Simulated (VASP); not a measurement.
# SrAs12Os4 (Im-3) in VASP: single point with PBE

Aim: the single point of SrAs12Os4 with PBE.

Program: VASP 6.6.1. These are calculated values, not measurements. Logs are shortened: lines on timing, memory, paths and dates and some standing lists are left out, and cuts for length are marked.

**1. The cell of the first run**

Symmetry: Im-3, No. 204, cubic system. The conventional cell has a = 8.648 Å, b = 8.648 Å, c = 8.648 Å, α = 90.00°, β = 90.00°, γ = 90.00°. Sr (site symmetry m-3) has 12 As at 3.30 Å and 8 Os at 3.74 Å within 4.3 Å. As (site symmetry m) has 2 Os at 2.48 Å and 6 As at 2.59 to 3.29 Å and 1 Sr at 3.30 Å within 3.3 Å. Os (site symmetry -3) has 6 As at 2.48 Å within 3.3 Å.

**2. Single point, PBE**

INCAR reads:

```
SYSTEM = SrAs12Os4
  PREC = Accurate
  ENCUT = 520
  EDIFF = 1E-6
  ISMEAR = 0
  SIGMA = 0.05
  LREAL = Auto
  LASPH = .True.
  NELM = 60
  ALGO = Normal
  ISIF = 2
  LWAVE = .False.
  LCHARG = .False.
  GGA = PE
  NBANDS = 65
```

KPOINTS reads:

```
Automatic mesh
0
Gamma
  6 6 6
  0 0 0
```

POSCAR reads:

```
SrAs12Os4
1.0
   -4.3238297662      4.3238297662      4.3238297662
    4.3238297662     -4.3238297662      4.3238297662
    4.3238297662      4.3238297662     -4.3238297662
Sr As Os
1 12 4
Direct
    0.0000000000      0.0000000000      0.0000000000
    0.3504482818      0.1998985913      0.8494503094
    0.6495517182      0.8001014087      0.1505496906
    0.6495517182      0.4990020276      0.8494503094
    0.3504482818      0.5009979724      0.1505496906
    0.1998985913      0.8494503094      0.3504482818
    0.8001014087      0.1505496906      0.6495517182
    0.4990020276      0.8494503094      0.6495517182
    0.5009979724      0.1505496906      0.3504482818
    0.8494503094      0.3504482818      0.1998985913
    0.1505496906      0.6495517182      0.8001014087
    0.8494503094      0.6495517182      0.4990020276
    0.1505496906      0.3504482818      0.5009979724
    0.0000000000      0.0000000000      0.5000000000
    0.5000000000      0.0000000000      0.0000000000
    0.0000000000      0.5000000000      0.0000000000
    0.5000000000      0.5000000000      0.5000000000
```

Potentials or basis: VASP PAW PBE potentials, release 64 (Sr_sv, As, Os).

On the command line:

```
$ cat potpaw_PBE.64/Sr_sv/POTCAR potpaw_PBE.64/As/POTCAR potpaw_PBE.64/Os/POTCAR > POTCAR
$ mpirun -np 1 vasp_std > vasp.out
```

OUTCAR:

```text
SYSTEM = SrAs12Os4
   PREC = Accurate
   ENCUT = 520
   EDIFF = 1E-6
   ISMEAR = 0
   LREAL = Auto
   LASPH = .True.
   NELM = 60
   ISIF = 2
   GGA = PE

 ion  position               nearest neighbor table
   1  0.000  0.000  0.000-   9 3.30   5 3.30  13 3.30  12 3.30   4 3.30   8 3.30   3 3.30   2 3.30
                            11 3.30   6 3.30   7 3.30  10 3.30  17 3.74  14 3.74  14 3.74  15 3.74
   2  0.350  0.200  0.849-  14 2.48  15 2.48   4 2.59   5 2.60   1 3.30
   3  0.650  0.800  0.151-  14 2.48  15 2.48   5 2.59   4 2.60   1 3.30
   4  0.650  0.499  0.849-  16 2.48  17 2.48   2 2.59   3 2.60   1 3.30
   5  0.350  0.501  0.151-  16 2.48  17 2.48   3 2.59   2 2.60   1 3.30
   6  0.200  0.849  0.350-  16 2.48  14 2.48   8 2.59   9 2.60   1 3.30
   7  0.800  0.151  0.650-  16 2.48  14 2.48   9 2.59   8 2.60   1 3.30
   8  0.499  0.849  0.650-  15 2.48  17 2.48   6 2.59   7 2.60   1 3.30
   9  0.501  0.151  0.350-  15 2.48  17 2.48   7 2.59   6 2.60   1 3.30
  10  0.849  0.350  0.200-  15 2.48  16 2.48  12 2.59  13 2.60   1 3.30
  11  0.151  0.650  0.800-  15 2.48  16 2.48  13 2.59  12 2.60   1 3.30
  12  0.849  0.650  0.499-  14 2.48  17 2.48  10 2.59  11 2.60   1 3.30
  13  0.151  0.350  0.501-  14 2.48  17 2.48  11 2.59  10 2.60   1 3.30
  14  0.000  0.000  0.500-   2 2.48   3 2.48  12 2.48  13 2.48   6 2.48   7 2.48   1 3.74   1 3.74

  15  0.500  0.000  0.000-  10 2.48  11 2.48   8 2.48   9 2.48   2 2.48   3 2.48   1 3.74   1 3.74

  16  0.000  0.500  0.000-   6 2.48   7 2.48   4 2.48   5 2.48  10 2.48  11 2.48   1 3.74   1 3.74

  17  0.500  0.500  0.500-   4 2.48   5 2.48   8 2.48   9 2.48  12 2.48  13 2.48   1 3.74   1 3.74

  LATTYP: Found a body centered cubic cell.
 ALAT       =     8.6476595324

  Lattice vectors:

 A1 = (  -4.3238297662,   4.3238297662,   4.3238297662)
 A2 = (   4.3238297662,  -4.3238297662,   4.3238297662)
 A3 = (   4.3238297662,   4.3238297662,  -4.3238297662)

Analysis of symmetry for initial positions (statically):
=====================================================================
 Subroutine PRICEL returns:
 Original cell was already a primitive cell.

 Routine SETGRP: Setting up the symmetry group for a
 body centered cubic supercell.

 Subroutine GETGRP returns: Found 24 space group operations
 (whereof 24 operations were pure point group operations)
 out of a pool of 48 trial point group operations.

The static configuration has the point symmetry T_h .

Analysis of symmetry for dynamics (positions and initial velocities):
=====================================================================
 Subroutine PRICEL returns:
 Original cell was already a primitive cell.

 Routine SETGRP: Setting up the symmetry group for a
 body centered cubic supercell.

 Subroutine GETGRP returns: Found 24 space group operations
 (whereof 24 operations were pure point group operations)
 out of a pool of 48 trial point group operations.

The dynamic configuration has the point symmetry T_h .

 Subroutine INISYM returns: Found 24 space group operations
 (whereof 24 operations are pure point group operations),
 and found     1 'primitive' translations

----------------------------------------------------------------------------------------

                                     Primitive cell

  volume of cell :     323.3447

  direct lattice vectors                    reciprocal lattice vectors
    -4.323829766  4.323829766  4.323829766     0.000000000  0.115638225  0.115638225
     4.323829766 -4.323829766  4.323829766     0.115638225  0.000000000  0.115638225
     4.323829766  4.323829766 -4.323829766     0.115638225  0.115638225  0.000000000

  length of vectors
     7.489092838  7.489092838  7.489092838     0.163537146  0.163537146  0.163537146

  position of ions in fractional coordinates (direct lattice)
     0.000000000  0.000000000  0.000000000
     0.350448282  0.199898591  0.849450309
     0.649551718  0.800101409  0.150549691
     0.649551718  0.499002028  0.849450309
     0.350448282  0.500997972  0.150549691
     0.199898591  0.849450309  0.350448282
[... 9 lines left out ...]
     0.000000000  0.500000000  0.000000000
     0.500000000  0.500000000  0.500000000

  ion indices of the primitive-cell ions
   primitive index   ion index
                 1           1
                 2           2
                 3           3
                 4           4
                 5           5
                 6           6
[... 9 lines left out ...]
                16          16
                17          17

----------------------------------------------------------------------------------------

 KPOINTS: Automatic mesh

Automatic generation of k-mesh.
 Grid dimensions read from file:
 generate k-points for:    6    6    6

 Generating k-lattice:

  Cartesian coordinates                     Fractional coordinates (reciprocal lattice)
     0.000000000  0.019273038  0.019273038     0.166666667  0.000000000  0.000000000
     0.019273038  0.000000000  0.019273038     0.000000000  0.166666667  0.000000000
     0.019273038  0.019273038  0.000000000     0.000000000  0.000000000  0.166666667

  Length of vectors
     0.027256191  0.027256191  0.027256191

  Shift w.r.t. Gamma in fractional coordinates (k-lattice)
     0.000000000  0.000000000  0.000000000

 Subroutine IBZKPT returns following result:
 ===========================================

 Found     18 irreducible k-points:

 Following reciprocal coordinates:
            Coordinates               Weight
  0.000000  0.000000  0.000000      1.000000
  0.166667  0.000000  0.000000     12.000000
  0.333333  0.000000  0.000000     12.000000
  0.500000  0.000000  0.000000      6.000000
  0.166667  0.166667  0.000000     24.000000
  0.333333  0.166667 -0.000000     24.000000
[... 10 lines left out ...]
  0.500000  0.500000  0.333333     12.000000
  0.500000  0.500000  0.500000      1.000000
   k-points           NKPTS =     18   k-points in BZ     NKDIM =     18   number of bands    NBANDS=     65
   number of dos      NEDOS =    301   number of ions     NIONS =     17
   total plane-waves  NPLWV = 175616
   dimension x,y,z NGX =    56 NGY =   56 NGZ =   56
   dimension x,y,z NGXF=   112 NGYF=  112 NGZF=  112
   ions per type =               1  12   4
   NGX,Y,Z   is equivalent  to a cutoff of  12.43, 12.43, 12.43 a.u.
   NGXF,Y,Z  is equivalent  to a cutoff of  24.86, 24.86, 24.86 a.u.
 SYSTEM =  SrAs12Os4
   PREC   = accura    normal or accurate (medium, high low for compatibility)
   ISTART =      0    job   : 0-new  1-cont  2-samecut
   ICHARG =      2    charge: 1-file 2-atom 10-const
   ISPIN  =      1    spin polarized calculation?
   LNONCOLLINEAR =      F non collinear calculations
   LSORBIT =      F    spin-orbit coupling
   LASPH  =      T    aspherical Exc in radial PAW
   ENCUT  =  520.0 eV  38.22 Ry    6.18 a.u.  13.92 13.92 13.92*2*pi/ulx,y,z
   NELM   =     60;   NELMIN=  2; NELMDL= -5     # of ELM steps
   EDIFF  = 0.1E-05   stopping-criterion for ELM
   LREAL  =      T    real-space projection
   EDIFFG = 0.1E-04   stopping-criterion for IOM
   NSW    =      0    number of steps for IOM
   IBRION =     -1    ionic relax: 0-MD 1-quasi-New 2-CG
   NFREE  =      0    steps in history (QN), initial steepest desc. (CG)
   ISIF   =      2    stress and relaxation
   ISYM   =      2    0-nonsym 1-usesym 2-fastsym
   POTIM  = 0.5000    time-step for ionic-motion
   TEBEG  =    0.0;   TEEND  =   0.0 temperature during run
   PSTRESS=    0.0 pullay stress
   NELECT =     102.0000    total number of electrons
   NUPDOWN=      -1.0000    fix difference up-down
   EMIN   =  10.00;   EMAX   =-10.00  energy-range for DOS
   EFERMI =   0.00;   METHOD = LEGACY
   ISMEAR =     0;   SIGMA  =   0.05  broadening in eV -4-tet -1-fermi 0-gaus
   EFERMI_NEDOS =   21; number of points for ismear=-14 and -15
   IALGO  =     38    algorithm
   IMIX   =      4    mixing-type and parameters
     AMIX     =   0.40;   BMIX     =  1.00
     AMIX_MAG =   1.60;   BMIX_MAG =  1.00
  volume/ion in A,a.u.               =      19.02       128.36
  Fermi-wavevector in a.u.,A,eV,Ry     =   1.114430  2.105968 16.897827  1.241955
  Thomas-Fermi vector in A             =   2.251025
   LORBIT       =      0    0 simple, 1 ext, 2 COOP (PROOUT), +10 PAW based schemes
   GGA     = PE    functional components
   LHFCALC =     F    Hartree Fock is set to
   AEXX    =    0.0000 exact exchange contribution
   IVDW    =     0    specifies the selected vdW correction
   LEPSILON=     F    determine dielectric tensor
   LRPA    =     F    only Hartree local field effects (RPA)
 non-spin polarized calculation
 Gauss-broadening in eV      SIGMA  =   0.05
  energy-cutoff  :      520.00
  volume of cell :      323.34
 maximum number of plane-waves:      8758
   NGX = 27   NGY = 27   NGZ = 27

 number of electron     101.9999993 magnetization

 Free energy of the ion-electron system (eV)
  ---------------------------------------------------
  ext. energy  EPLUGINS =         0.00000000
  ---------------------------------------------------
  free energy    TOTEN  =      -107.58345368 eV

  energy without entropy =     -107.56523969  energy(sigma->0) =     -107.57434669

 E-fermi :   5.5196     XC(G=0): -10.9315

 val. band max:        5.5167128118   @ k =   0.3333   0.3333   0.0000
 cond. band min:       5.5354731091   @ k =  -0.3333   0.5000   0.1667
 fundamental gap:      0.0187602973
 Fermi energy:         5.5195512889

 k-point     1 :       0.0000    0.0000    0.0000
  band No.  band energies     occupation
      1     -29.4650      2.00000
      2     -11.5602      2.00000
      3     -11.5602      2.00000
      4     -11.5602      2.00000
      5      -8.1338      2.00000
      6      -6.4079      2.00000
[... 55 lines left out ...]
     62       8.9891      0.00000
     63       8.9891      0.00000

 k-point     2 :       0.1667    0.0000    0.0000
  band No.  band energies     occupation
      1     -29.4650      2.00000
      2     -11.5625      2.00000
      3     -11.5610      2.00000
      4     -11.5605      2.00000
      5      -8.0340      2.00000
      6      -6.4969      2.00000
[... 55 lines left out ...]
     62       9.0333      0.00000
     63       9.1545      0.00000

 k-point     3 :       0.3333    0.0000    0.0000
  band No.  band energies     occupation
      1     -29.4650      2.00000
      2     -11.5671      2.00000
      3     -11.5626      2.00000
      4     -11.5612      2.00000
      5      -7.7511      2.00000
      6      -6.8104      2.00000
[... 979 lines left out ...]
     62       9.1330      0.00000
     63       9.2468      0.00000

 k-point    18 :       0.5000    0.5000    0.5000
  band No.  band energies     occupation
      1     -29.4649      2.00000
      2     -11.5669      2.00000
      3     -11.5669      2.00000
      4     -11.5669      2.00000
      5      -6.9967      2.00000
      6      -6.9967      2.00000
[... 55 lines left out ...]
     62       9.5050      0.00000
     63       9.5050      0.00000
 [bands above 63 left out]

------------------------ aborting loop because EDIFF is reached ----------------------------------------

  FORCE on cell =-STRESS in cart. coord.  units (eV):
  Direction    XX          YY          ZZ          XY          YZ          ZX
  --------------------------------------------------------------------------------------
  -------------------------------------------------------------------------------------
  Total        0.5300038      0.5300038      0.5300038      0.0000000     -0.0000000      0.0000000
  in kB        2.6261760      2.6261760      2.6261760      0.0000000     -0.0000000      0.0000000
  external PRESSURE =       2.6261760 kB  Pullay stress =       0.0000000 kB

 VOLUME and BASIS-vectors are now :
 -----------------------------------------------------------------------------
  energy-cutoff  :      520.00
  volume of cell :      323.34
      direct lattice vectors                 reciprocal lattice vectors
    -4.323829766  4.323829766  4.323829766     0.000000000  0.115638225  0.115638225
     4.323829766 -4.323829766  4.323829766     0.115638225  0.000000000  0.115638225
     4.323829766  4.323829766 -4.323829766     0.115638225  0.115638225  0.000000000

 POSITION                                       TOTAL-FORCE (eV/Angst)
 -----------------------------------------------------------------------------------
      0.00000      0.00000      0.00000        -0.000000     -0.000000     -0.000000
      3.02193      4.32383     -1.29327        -0.012661     -0.000000      0.010698
      1.30190      0.00000      5.61710         0.012661     -0.000000     -0.010698
      3.02193      4.32383      1.29327        -0.012661     -0.000000     -0.010698
      1.30190      0.00000      3.03056         0.012661     -0.000000      0.010698
      4.32383     -1.29327      3.02193        -0.000000      0.010698     -0.012661
[... 9 lines left out ...]
      2.16191     -2.16191      2.16191        -0.000000     -0.000000     -0.000000
      2.16191      2.16191      2.16191        -0.000000     -0.000000     -0.000000
 -----------------------------------------------------------------------------------
    total drift:                                0.000000      0.000000     -0.000000

  FREE ENERGIE OF THE ION-ELECTRON SYSTEM (eV)
  ---------------------------------------------------
  free  energy   TOTEN  =      -107.5834536807 eV

  energy  without entropy=     -107.5652396940  energy(sigma->0) =     -107.57434669
```

Run time: 13 min. Hardware: 1 thread of Intel Xeon Platinum 8488C (Sapphire Rapids), shared host; peak memory 0.56 GiB.

Results:

- Free energy: -107.5835 eV
- Pressure: 0.3 GPa
- Largest force: 0.017 eV/Å
- Band gap on the k mesh: zero (bands 51 and 52 overlap by 0.97 eV)

Forces in eV/Å, atoms in the order of the input:
```
Sr   0.000  0.000  0.000
As  -0.013  0.000  0.011
As   0.013  0.000 -0.011
As  -0.013  0.000 -0.011
As   0.013  0.000  0.011
As   0.000  0.011 -0.013
As   0.000 -0.011  0.013
As   0.000 -0.011 -0.013
As   0.000  0.011  0.013
As   0.011 -0.013  0.000
As  -0.011  0.013  0.000
As  -0.011 -0.013  0.000
As   0.011  0.013  0.000
Os   0.000  0.000  0.000
Os   0.000  0.000  0.000
Os   0.000  0.000  0.000
Os   0.000  0.000  0.000
```

Caveat: spin-orbit coupling is left out, which moves the levels of the heavy elements.
